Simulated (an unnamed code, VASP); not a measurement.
Two plane-wave programs on LiH

INCAR

```
SYSTEM = LiH
PREC = Accurate
ENCUT = 750
EDIFF = 1E-7
ISMEAR = 0
SIGMA = 0.02
LREAL = .FALSE.
LASPH = .TRUE.
NELM = 120
ALGO = Normal
ISIF = 3
LWAVE = .FALSE.
LCHARG = .FALSE.
GGA = PS
IBRION = 2
NSW = 100
EDIFFG = -0.005
GGA_COMPAT = .FALSE.
NELMIN = 4
```

KPOINTS

```
regular mesh
0
G
  10 10 10
  0 0 0
```

File POSCAR:

```
LiH
1.0
    0.0000000000      2.0367500000      2.0367500000
    2.0367500000      0.0000000000      2.0367500000
    2.0367500000      2.0367500000      0.0000000000
Li H
1 1
Direct
    0.0000000000      0.0000000000      0.0000000000
    0.5000000000      0.5000000000      0.5000000000
```

Input for the unnamed code:

```yaml
crystal:
  lattice:
    - [0.0, 2.03675, 2.03675]
    - [2.03675, 0.0, 2.03675]
    - [2.03675, 2.03675, 0.0]
  atoms:
    - { symbol: Li, position: [0.0, 0.0, 0.0] }
    - { symbol: H, position: [0.5, 0.5, 0.5] }
basis:
  ecutwfc: 420
kpoints:
  mp_grid: { grid: [10, 10, 10] }
hamiltonian:
  xc: pbesol
scf:
  occupations: { method: gaussian, width: 0.02 }
output:
  forces: true
  stress: true
  eigenvalues: true
  write_density: true
  write_potential: true
  elf: true
  volumetric_format: npy
relax:
  adjacent_minimum: "off"
  f_tol: 0.005
  max_steps: 80
  cell: { stress_tol: 0.05 }
```

Alike in both runs: task relaxation of cell and atoms; functional PBEsol; k mesh 10 × 10 × 10; occupations gaussian, width 0.02 eV; no spin polarisation.

```csv
,VASP,unnamed code
version,VASP 6.6.1,unnamed code
potentials or method,"VASP PAW PBE potentials, release 64 (Li_sv, H)","scalar-relativistic, plane waves, PAW"
plane-wave cutoff (eV),750,420
valence electrons in the cell,4,4
```

```tsv
	VASP	unnamed code	unnamed code less VASP
gap on the k mesh at the Fermi level, each at its own relaxed structure (eV)	2.73	2.73	-0.002
relaxed volume (Å³/atom)	7.87	7.89	+0.016
relaxed length of the cell vector where the two differ most in proportion (Å)	2.813	2.815	+0.0019
```

VASP's potentials were made for PBE, not for PBEsol.

How long it took:

- unnamed code: 1.7 s of wall time on 1 thread of an AMD EPYC 9R45 (Zen 5), started by `dft run input.yaml --threads 1 --pin off --max-ram 2560MiB --backend cpu --events-out ev --progress --plain --runs-dir out`.

Each run was timed once on a shared host, so it is rough. The unnamed code's time covers its whole relaxation, of 5 steps. The unnamed code was a development build. These times show the scale of the cost.
